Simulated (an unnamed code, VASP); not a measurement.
# One calculation of SnO2, two programs

```xyz
6
Lattice="-1.9850 1.9850 5.0877 1.9850 -1.9850 5.0877 1.9850 1.9850 -5.0877" Properties=species:S:1:pos:R:3 pbc="T T T"
Sn    0.0000    1.9850    2.5438
Sn    0.0000    0.0000    0.0000
O     0.0000    0.0000    8.1098
O     0.0000    1.9850    4.6094
O     0.0000    0.0000    2.0656
O     0.0000    1.9850    0.4783
```

Alike in both runs: task single point; functional LDA; k mesh 10 × 10 × 10; occupations gaussian, width 0.05 eV; no spin polarisation.

|  | VASP | unnamed code |
| --- | --- | --- |
| version | VASP 6.6.1 | unnamed code |
| potentials or method | VASP PAW LDA potentials, release 64 (Sn_d, O), cutoff 520 eV | scalar-relativistic, plane waves, PAW |
| valence electrons in the cell | 52 | 52 |

```csv
,VASP,unnamed code,unnamed code less VASP
gap on the k mesh at the Fermi level (eV),1.78,1.76,-0.024
least direct gap on the mesh (eV),2.18,2.15,-0.027
pressure (GPa),1.2,0.0,-1.22
"traceless stress, the component that is largest in VASP (GPa)",0.27,0.00,-0.269
rms of the force components (eV/Å),0.023,0.000,-0.0226
```

LDA's correlation is that of Perdew and Zunger in VASP and of Perdew and Wang (1992) in the unnamed code. Atom by atom the forces differ by 0.023 eV/Å (rms over components).

Run times:

- unnamed code: 15 s of wall time on 2 threads of an Arm Neoverse V1, started by `dft run input.yaml --threads 2 --pin off --max-ram 4096MiB --backend cpu --events-out ev --progress --plain --runs-dir out`.

Each run was timed once on a host shared with other jobs, which can slow it. A run may also have computed things that aren't shown. The unnamed code was a development build.
